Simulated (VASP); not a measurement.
Write the native input for VASP 6.6.1 that does the following.

```
Task                   : single point
Functional             : LDA
Potentials or basis    : VASP PAW LDA potentials, release 64 (Te, Rh_pv)
Cutoff                 : 520 eV
k mesh                 : 12 × 12 × 8
Occupations            : gaussian, width 0.1 eV
Spin                   : no spin polarisation
Dipole correction      : no
Further INCAR settings : ALGO = Normal; EDIFF = 1e-07; NBANDS = 29
```

The structure of TeRh lies in POSCAR:

```
TeRh
1.0
    3.9816444861      0.0000000000      0.0000000000
   -1.9908222430      3.4482052738      0.0000000000
    0.0000000000      0.0000000000      5.5634472309
Te Rh
2 2
Direct
    0.3333333333      0.6666666667      0.2500000000
    0.6666666667      0.3333333333      0.7500000000
    0.0000000000      0.0000000000      0.0000000000
    0.0000000000      0.0000000000      0.5000000000
```

These files were run (other wordings do the same):

INCAR

```
  PREC = Accurate
  ENCUT = 520
  EDIFF = 1E-7
  ISMEAR = 0
  SIGMA = 0.1
  LREAL = False
  LASPH = True
  NELM = 100
  ALGO = Normal
  ISIF = 2
  LWAVE = False
  LCHARG = False
  NBANDS = 29
```

KPOINTS

```
regular mesh
0
Gamma
  12 12 8
```

Potentials or basis: VASP PAW LDA potentials, release 64 (Te, Rh_pv).

Run with:

```bash
$ cat potpaw_LDA.64/Te/POTCAR potpaw_LDA.64/Rh_pv/POTCAR > POTCAR
$ mpirun -np 1 vasp_std > vasp.out
```

Results of the run:

The pressure is 0.2 GPa and the band gap on the k mesh is zero (bands 21 and 22 overlap by 2.87 eV).

Caveat: spin-orbit coupling is left out, which moves the levels of the heavy elements.

It took 110 s on 1 thread of Intel(R) Xeon(R) 6975P-C (Granite Rapids), on a shared host, peak memory 0.29 GiB.
